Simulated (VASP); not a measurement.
# Lu (P6_3/mmc) in VASP: settings compared

The runs below take Lu through relaxation of cell and atoms, single point, with r2SCAN+D4, r2SCAN+rVV10, PBEsol, r2SCAN.

All numbers are computed with VASP 6.6.1; they aren't measurements. Logs are shortened: lines on timing, memory, paths and dates and some standing lists are left out, and cuts for length are marked.

### 1 The cell of the first run

It takes space group P6_3/mmc (No. 194, hexagonal). The conventional cell has a = 3.503 Å, b = 3.503 Å, c = 5.551 Å, α = 90.00°, β = 90.00°, γ = 120.00°. Within 4.5 Å of Lu (site symmetry -6m2) lie 12 Lu at 3.43 to 3.50 Å.

### 2 Relaxation of cell and atoms, r2SCAN+D4

Input file POSCAR:

```
Lu
1.0
    3.5031000000      0.0000000000      0.0000000000
   -1.7515500000      3.0337735920      0.0000000000
    0.0000000000      0.0000000000      5.5509000000
Lu
2
Direct
    0.6666666667      0.3333333333      0.7500000000
    0.3333333333      0.6666666667      0.2500000000
```

Input file INCAR.step1:

```
PREC = Accurate ; ENCUT = 600
ISMEAR = -1 ; SIGMA = 0.05
LREAL = False ; LASPH = True
NELM = 80 ; GGA = PE
ALGO = Normal ; EDIFF = 1E-4
LWAVE = True ; LCHARG = False
```

Input file INCAR.step2:

```
PREC = Accurate ; ENCUT = 600
EDIFF = 1E-6 ; ISMEAR = -1
SIGMA = 0.05 ; LREAL = False
LASPH = True ; NELM = 80
ALGO = Normal ; ISIF = 3
LWAVE = False ; LCHARG = False
METAGGA = R2SCAN ; LMIXTAU = True
IVDW = 13 ; VDW_S6 = 1.0
VDW_S8 = 0.6018749 ; VDW_A1 = 0.51559235
VDW_A2 = 5.77342911 ; IBRION = 2
NSW = 60 ; EDIFFG = -0.01
ISTART = 1
```

Input file KPOINTS:

```
regular mesh
0
Gamma
  9 9 5
```

Potentials or basis: VASP PAW PBE potentials, release 64 (Lu).

Command:

```console
> cat potpaw_PBE.64/Lu/POTCAR > POTCAR
> cp INCAR.step1 INCAR
> mpirun -np 1 vasp_std > vasp.out
> cp INCAR.step2 INCAR
> mpirun -np 1 vasp_std > vasp.out
```

OUTCAR:

```text
PREC = Accurate
   ENCUT = 600
   EDIFF = 1E-6
   ISMEAR = -1
   LREAL = False
   LASPH = True
   NELM = 80
   ISIF = 3
   METAGGA = R2SCAN
   IVDW = 13
   IBRION = 2
   NSW = 60
   EDIFFG = -0.01
   ISTART = 1

 ion  position               nearest neighbor table
   1  0.667  0.333  0.750-   2 3.43   2 3.43   2 3.43   2 3.43   2 3.43   2 3.43
   2  0.333  0.667  0.250-   1 3.43   1 3.43   1 3.43   1 3.43   1 3.43   1 3.43

  LATTYP: Found a hexagonal cell.
 ALAT       =     3.5031000000
 C/A-ratio  =     1.5845679541

  Lattice vectors:

 A1 = (   3.5031000000,   0.0000000000,   0.0000000000)
 A2 = (  -1.7515500000,   3.0337735920,   0.0000000000)
 A3 = (   0.0000000000,   0.0000000000,   5.5509000000)

Analysis of symmetry for initial positions (statically):
=====================================================================
 Subroutine PRICEL returns:
 Original cell was already a primitive cell.

 Routine SETGRP: Setting up the symmetry group for a
 hexagonal supercell.

 Subroutine GETGRP returns: Found 24 space group operations
 (whereof 12 operations were pure point group operations)
 out of a pool of 24 trial point group operations.

The static configuration has the point symmetry D_3d.
 The point group associated with its full space group is D_6h.

Analysis of symmetry for dynamics (positions and initial velocities):
=====================================================================
 Subroutine PRICEL returns:
 Original cell was already a primitive cell.

 Routine SETGRP: Setting up the symmetry group for a
 hexagonal supercell.

 Subroutine GETGRP returns: Found 24 space group operations
 (whereof 12 operations were pure point group operations)
 out of a pool of 24 trial point group operations.

The dynamic configuration has the point symmetry D_3d.
 The point group associated with its full space group is D_6h.

 Subroutine INISYM returns: Found 24 space group operations
 (whereof 12 operations are pure point group operations),
 and found     1 'primitive' translations

----------------------------------------------------------------------------------------

                                     Primitive cell

  volume of cell :      58.9928

  direct lattice vectors                    reciprocal lattice vectors
     3.503100000  0.000000000  0.000000000     0.285461448  0.164811244  0.000000000
    -1.751550000  3.033773592  0.000000000     0.000000000  0.329622488  0.000000000
     0.000000000  0.000000000  5.550900000     0.000000000  0.000000000  0.180150967

  length of vectors
     3.503100000  3.503100000  5.550900000     0.329622488  0.329622488  0.180150967

  position of ions in fractional coordinates (direct lattice)
     0.666666667  0.333333333  0.750000000
     0.333333333  0.666666667  0.250000000

[... 63 lines left out ...]
   ions per type =               2
   NGX,Y,Z   is equivalent  to a cutoff of  13.29, 13.29, 14.38 a.u.
   NGXF,Y,Z  is equivalent  to a cutoff of  26.58, 26.58, 28.75 a.u.
 SYSTEM =  unknown system
   PREC   = accura    normal or accurate (medium, high low for compatibility)
   ISTART =      1    job   : 0-new  1-cont  2-samecut
   ICHARG =      0    charge: 1-file 2-atom 10-const
   ISPIN  =      1    spin polarized calculation?
   LNONCOLLINEAR =      F non collinear calculations
   LSORBIT =      F    spin-orbit coupling
   LASPH  =      T    aspherical Exc in radial PAW
   ENCUT  =  600.0 eV  44.10 Ry    6.64 a.u.   7.00  7.00 11.09*2*pi/ulx,y,z
   NELM   =     80;   NELMIN=  2; NELMDL=  0     # of ELM steps
   EDIFF  = 0.1E-05   stopping-criterion for ELM
   LREAL  =      F    real-space projection
   EDIFFG = -.1E-01   stopping-criterion for IOM
   NSW    =     60    number of steps for IOM
   IBRION =      2    ionic relax: 0-MD 1-quasi-New 2-CG
   NFREE  =      1    steps in history (QN), initial steepest desc. (CG)
   ISIF   =      3    stress and relaxation
   ISYM   =      2    0-nonsym 1-usesym 2-fastsym
   POTIM  = 0.5000    time-step for ionic-motion
   TEBEG  =    0.0;   TEEND  =   0.0 temperature during run
   PSTRESS=    0.0 pullay stress
   NELECT =      50.0000    total number of electrons
   NUPDOWN=      -1.0000    fix difference up-down
   EMIN   =  10.00;   EMAX   =-10.00  energy-range for DOS
   EFERMI =   0.00;   METHOD = LEGACY
   ISMEAR =    -1;   SIGMA  =   0.05  broadening in eV -4-tet -1-fermi 0-gaus
   EFERMI_NEDOS =   21; number of points for ismear=-14 and -15
   IALGO  =     38    algorithm
   IMIX   =      4    mixing-type and parameters
     AMIX     =   0.40;   BMIX     =  1.00
     AMIX_MAG =   1.60;   BMIX_MAG =  1.00
  volume/ion in A,a.u.               =      29.50       199.05
  Fermi-wavevector in a.u.,A,eV,Ry     =   1.549287  2.927727 32.657919  2.400289
  Thomas-Fermi vector in A             =   2.654115
   LORBIT       =      0    0 simple, 1 ext, 2 COOP (PROOUT), +10 PAW based schemes
   METAGGA = R2SCAN    functional components
   LHFCALC =     F    Hartree Fock is set to
   AEXX    =    0.0000 exact exchange contribution
   IVDW    =    13    specifies the selected vdW correction
   LEPSILON=     F    determine dielectric tensor
   LRPA    =     F    only Hartree local field effects (RPA)
 conjugate gradient relaxation of ions
 non-spin polarized calculation
  energy-cutoff  :      600.00
  volume of cell :       58.99
 maximum number of plane-waves:      1985
 NGX is ok and might be reduce to    28

--------------------------------------- Ionic step        1  -------------------------------------------

 number of electron      50.0000005 magnetization

 Free energy of the ion-electron system (eV)
  ---------------------------------------------------
  ext. energy  EPLUGINS =         0.00000000
  ---------------------------------------------------
  free energy    TOTEN  =       -76.13101672 eV

  energy without entropy =      -76.10253404  energy(sigma->0) =      -76.11677538

------------------------ aborting loop because EDIFF is reached ----------------------------------------

  DFT-D4 for vdW energy calculation

  Edisp (eV):   -0.11299
[... 111 lines left out ...]
--------------------------------------- Ionic step        4  -------------------------------------------

 number of electron      50.0000006 magnetization

 Free energy of the ion-electron system (eV)
  ---------------------------------------------------
  ext. energy  EPLUGINS =         0.00000000
  ---------------------------------------------------
  free energy    TOTEN  =       -76.13185403 eV

  energy without entropy =      -76.10357982  energy(sigma->0) =      -76.11771692

 E-fermi :   2.1633     XC(G=0): -11.6023

 val. band max:        2.1580744403   @ k =   0.3333   0.1111   0.4000
 cond. band min:       2.1697304263   @ k =   0.4444   0.1111   0.4000
 fundamental gap:      0.0116559860
 Fermi energy:         2.1632802633

 k-point     1 :       0.0000    0.0000    0.0000
  band No.  band energies     occupation
      1     -55.7207      2.00000
      2     -55.6820      2.00000
      3     -26.0224      2.00000
      4     -25.5723      2.00000
      5     -25.5722      2.00000
      6     -25.4865      2.00000
[... 781 lines left out ...]
     29       5.1777      0.00000
     30       7.6757      0.00000

 [... further k-points ...]

------------------------ aborting loop because EDIFF is reached ----------------------------------------

  DFT-D4 for vdW energy calculation

  Edisp (eV):   -0.11442
[... 25 lines left out ...]
  FREE ENERGIE OF THE ION-ELECTRON SYSTEM (eV)
  ---------------------------------------------------
  free  energy   TOTEN  =       -76.2462697918 eV

  energy  without entropy=      -76.2179955797  energy(sigma->0) =      -76.23213269

 reached required accuracy - stopping structural energy minimisation
```

OUTCAR.step1:

```text
PREC = Accurate
   ENCUT = 600
   ISMEAR = -1
   LREAL = False
   LASPH = True
[... 1016 lines left out ...]
      1.75155      1.01126      4.16318         0.000000     -0.000000      0.000000
     -0.00000      2.02252      1.38773        -0.000000      0.000000      0.000000
 -----------------------------------------------------------------------------------
    total drift:                               -0.000000      0.000000     -0.000000

  FREE ENERGIE OF THE ION-ELECTRON SYSTEM (eV)
  ---------------------------------------------------
  free  energy   TOTEN  =        -9.0540031374 eV

  energy  without entropy=       -9.0232488843  energy(sigma->0) =       -9.03862601
```

OSZICAR.step1:

```text
N       E                     dE             d eps       ncg     rms          rms(c)
DAV:   1     0.253900713337E+03    0.25390E+03   -0.21419E+04  3078   0.597E+03
DAV:   2     0.218556385081E+02   -0.23205E+03   -0.22603E+03  2238   0.553E+02
DAV:   3    -0.636000105049E+01   -0.28216E+02   -0.27708E+02  3082   0.126E+02
DAV:   4    -0.912673050934E+01   -0.27667E+01   -0.27469E+01  3408   0.267E+01
DAV:   5    -0.922301342552E+01   -0.96283E-01   -0.96246E-01  3436   0.479E+00    0.496E+00
DAV:   6    -0.909158094638E+01    0.13143E+00   -0.42653E-01  3466   0.857E+00    0.234E+00
DAV:   7    -0.905671662856E+01    0.34864E-01   -0.10012E-01  3246   0.207E+00    0.430E-01
DAV:   8    -0.905376935167E+01    0.29473E-02   -0.12602E-02  3520   0.973E-01    0.149E-01
DAV:   9    -0.905399955814E+01   -0.23021E-03   -0.14992E-03  2560   0.294E-01    0.108E-01
DAV:  10    -0.905400313742E+01   -0.35793E-05   -0.23106E-04  2332   0.131E-01
   1 F= -.90540031E+01 E0= -.90386260E+01  d E =-.307543E-01
```

Run time: 14 min. Hardware: 1 thread of Intel Xeon Platinum 8488C (Sapphire Rapids), shared host; peak memory 0.25 GiB.

Results:

```
Free energy                           : -76.2463 eV
Relaxed volume                        : 29.11 Å³/atom
Relaxed cell                          : a = 3.506 Å, b = 3.506 Å, c = 5.469 Å, α = 90.00°, β = 90.00°, γ = 120.00°
Space group after relaxing (to 0.1 Å) : P6_3/mmc (No. 194)
Energy gained by relaxing             : 1.1 meV/atom
Ionic steps                           : 4
Pressure after relaxing               : 0.0 GPa
Band gap on the k mesh                : zero (bands 25 and 26 overlap by 1.62 eV)
Dispersion energy per atom            : -0.057 eV
```

The path:
| step | energy change (eV) | largest force (eV/Å) | pressure (GPa) | volume (Å³) |
| --- | --- | --- | --- | --- |
| 1 | 0.0000 | 0.0000 | -0.42 | 58.99 |
| 2 | -0.0019 | 0.0000 | -0.03 | 58.33 |
| 3 | -0.0019 | 0.0000 | 0.16 | 58.06 |
| 4 | -0.0023 | 0.0000 | -0.01 | 58.23 |

Final structure:
```
Lu
1.0
     3.50643    0.00000    0.00000
    -1.75321    3.03666    0.00000
     0.00000    0.00000    5.46855
Lu
2
Cartesian
  1.7532 1.0122 4.1014
  0.0000 2.0244 1.3671
```

Levels at points of the mesh, in eV from the Fermi level:
```tsv
k point	band 23	band 24	band 25	band 26	band 27	band 28
(0.00, 0.00, 0.00)	-5.04	-2.41	0.55	2.44	2.44	2.92
```

Caveat: the PAW data sets were made with another functional, which shifts forces and pressure a little; spin-orbit coupling is left out, which moves the levels of the heavy elements.

### 3 Relaxation of cell and atoms, r2SCAN+rVV10

POSCAR is that of step 2.

Input file INCAR.step1:

```
ALGO = Normal
EDIFF = 1E-4
ENCUT = 600
GGA = PE
ISMEAR = -1
LASPH = True
LCHARG = False
LREAL = False
LWAVE = True
NELM = 100
PREC = Accurate
SIGMA = 0.05
```

Input file INCAR.step2:

```
ALGO = Normal
BPARAM = 11.95
CPARAM = 0.0093
EDIFF = 1E-7
EDIFFG = -0.01
ENCUT = 600
IBRION = 2
ISIF = 3
ISMEAR = -1
ISTART = 1
IVDW_NL = 2
LASPH = True
LCHARG = False
LMIXTAU = True
LREAL = False
LUSE_VDW = True
LWAVE = False
METAGGA = R2SCAN
NELM = 100
NSW = 60
PREC = Accurate
SIGMA = 0.05
```

Input file KPOINTS:

```
k-points
0
Gamma
  9 9 5
```

Potentials or basis: VASP PAW PBE potentials, release 64 (Lu).

Command:

```console
> cat potpaw_PBE.64/Lu/POTCAR > POTCAR
> cp INCAR.step1 INCAR
> mpirun -np 1 vasp_std > vasp.out
> cp INCAR.step2 INCAR
> mpirun -np 1 vasp_std > vasp.out
```

Run time: 30 min. Hardware: 1 thread of Intel Xeon Platinum 8488C (Sapphire Rapids), shared host; peak memory 0.37 GiB.

It converged, with:

```
Free energy                           : -74.6029 eV
Relaxed volume                        : 28.79 Å³/atom
Relaxed cell                          : a = 3.493 Å, b = 3.493 Å, c = 5.448 Å, α = 90.00°, β = 90.00°, γ = 120.00°
Space group after relaxing (to 0.1 Å) : P6_3/mmc (No. 194)
Energy gained by relaxing             : 2.5 meV/atom
Ionic steps                           : 6
Pressure after relaxing               : 0.0 GPa
Band gap on the k mesh                : zero (bands 25 and 26 overlap by 1.65 eV)
```

Stress tensor (GPa, compression positive):
```
 0.04  0.00  0.00
 0.00  0.04  0.00
 0.00  0.00 -0.05
```

Step by step:
```
step  energy change (eV)  largest force (eV/Å)  pressure (GPa)  volume (Å³)
   1              0.0000                0.0000           -1.01        58.99
   2             -0.0042                0.0000            0.18        57.43
   3             -0.0044                0.0000            0.04        57.60
   4             -0.0043                0.0000            0.13        57.49
   5             -0.0050                0.0000            0.04        57.56
   6             -0.0051                0.0000            0.01        57.58
```

Final structure:
```
CELL_PARAMETERS angstrom
3.49343 0.00000 0.00000
-1.74671 3.02540 0.00000
0.00000 0.00000 5.44788
ATOMIC_POSITIONS crystal
Lu 0.66667 0.33333 0.75000
Lu 0.33333 0.66667 0.25000
```

Levels at points of the mesh, in eV from the Fermi level:
```
           k point  band 21  band 22  band 23  band 24  band 25  band 26  band 27  band 28  band 29  band 30
(0.00, 0.00, 0.00)    -5.02    -5.00    -4.99    -2.43     0.58     2.45     2.45     2.95     3.26     3.26
```

Caveat: the PAW data sets were made with another functional, which shifts forces and pressure a little; spin-orbit coupling is left out, which moves the levels of the heavy elements.

### 4 Single point, PBEsol

Input file INCAR:

```
SYSTEM = Lu
ALGO = Normal ; EDIFF = 1E-7
ENCUT = 520 ; GGA = PS
ISIF = 2 ; ISMEAR = -1
LASPH = .True. ; LCHARG = .False.
LREAL = .False. ; LWAVE = .False.
NBANDS = 32 ; NELM = 80
PREC = Accurate ; SIGMA = 0.05
```

Input file KPOINTS:

```
k-points
0
Gamma
  5 5 3
  0 0 0
```

POSCAR is that of step 3.

Command:

```console
> cat potpaw_PBE.64/Lu/POTCAR > POTCAR
> mpirun -np 1 vasp_std > vasp.out
```

Wall time 26 s (1 thread of Intel Xeon 8481C, shared host); peak memory 0.18 GiB.

The run converged. Its results:

```
Free energy            : -9.8260 eV
Pressure               : -2.7 GPa
Band gap on the k mesh : zero (bands 25 and 26 overlap by 1.18 eV)
```

Stress tensor (GPa, compression positive):
```
-1.96  0.00  0.00
 0.00 -1.96  0.00
 0.00  0.00 -4.06
```

Levels at points of the mesh, in eV from the Fermi level:
```csv
k point,band 22,band 23,band 24,band 25,band 26,band 27
"(0.00, 0.00, 0.00)",-4.82,-4.82,-2.39,0.58,2.22,2.22
```

Caveat: the k points lie up to 0.41 Å⁻¹ apart, too coarse for converged energies and pressures of a metal; the PAW data sets were made with another functional, which shifts forces and pressure a little; spin-orbit coupling is left out, which moves the levels of the heavy elements.

(Part 1 of 2 ends here.)

The gap in the log of VASP goes by the Fermi energy; the results here count the filled bands.